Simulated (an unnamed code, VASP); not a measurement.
## Ag in VASP and in the unnamed code

Contents of INCAR:

```
SYSTEM = Ag
PREC = Accurate
ENCUT = 500
EDIFF = 1E-7
ISMEAR = -1
SIGMA = 0.15
LREAL = .FALSE.
LASPH = .TRUE.
NELM = 120
ALGO = Normal
ISIF = 3
LWAVE = .FALSE.
LCHARG = .FALSE.
GGA = PE
IBRION = 2
NSW = 80
EDIFFG = -0.001
GGA_COMPAT = .FALSE.
NELMIN = 4
```

File KPOINTS:

```
Automatic mesh
0
G
  24 24 24
  0 0 0
```

Contents of POSCAR:

```
Ag
1.0
    0.0000000000      2.0738008241      2.0738008241
    2.0738008241      0.0000000000      2.0738008241
    2.0738008241      2.0738008241      0.0000000000
Ag
1
Direct
    0.5000000000      0.5000000000      0.5000000000
```

Input for the unnamed code:

```yaml
crystal:
  lattice:
    - [0.0, 2.0738008241, 2.0738008241]
    - [2.0738008241, 0.0, 2.0738008241]
    - [2.0738008241, 2.0738008241, 0.0]
  atoms:
    - { symbol: Ag, position: [0.5, 0.5, 0.5] }
basis:
  ecutwfc: 420
kpoints:
  mp_grid: { grid: [24, 24, 24] }
hamiltonian:
  xc: pbe
scf:
  occupations: { method: fermi_dirac, width: 0.15 }
output:
  forces: true
  stress: true
  eigenvalues: true
relax:
  adjacent_minimum: "off"
  f_tol: 0.001
  max_steps: 60
  cell: { stress_tol: 0.01 }
```

Alike in both runs: task relaxation of cell and atoms; functional PBE; k mesh 24 × 24 × 24; occupations fermi-dirac, width 0.15 eV; no spin polarisation.

|  | VASP | unnamed code |
| --- | --- | --- |
| version | VASP 6.6.1 | unnamed code |
| potentials or method | VASP PAW PBE potentials, release 64 (Ag) | scalar-relativistic, plane waves, PAW |
| plane-wave cutoff (eV) | 500 | 420 |
| valence electrons in the cell | 11 | 19 |

```csv
,VASP,unnamed code,unnamed code less VASP
"gap on the k mesh at the Fermi level, each at its own relaxed structure (eV)",none,none,-
relaxed volume (Å³/atom),17.83,17.85,+0.016
relaxed length of the cell vector where the two differ most in proportion (Å),2.932,2.933,+0.0009
```

A gap of «none» marks a metal or a gap that the smearing closes. VASP's potentials hold 11 valence electrons a cell and the unnamed code's 19, so a difference there can come from the potentials and not from the codes.

How long it took:

- unnamed code: 41 s of wall time on 1 thread of an Arm Neoverse N1, started by `dft run input.yaml --threads 1 --pin off --max-ram 2560MiB --backend cpu --events-out ev --progress --plain --runs-dir out`.

Each run was timed once on a shared host, so it is rough. The unnamed code's time covers its whole relaxation, of 4 steps. The unnamed code was a development build.
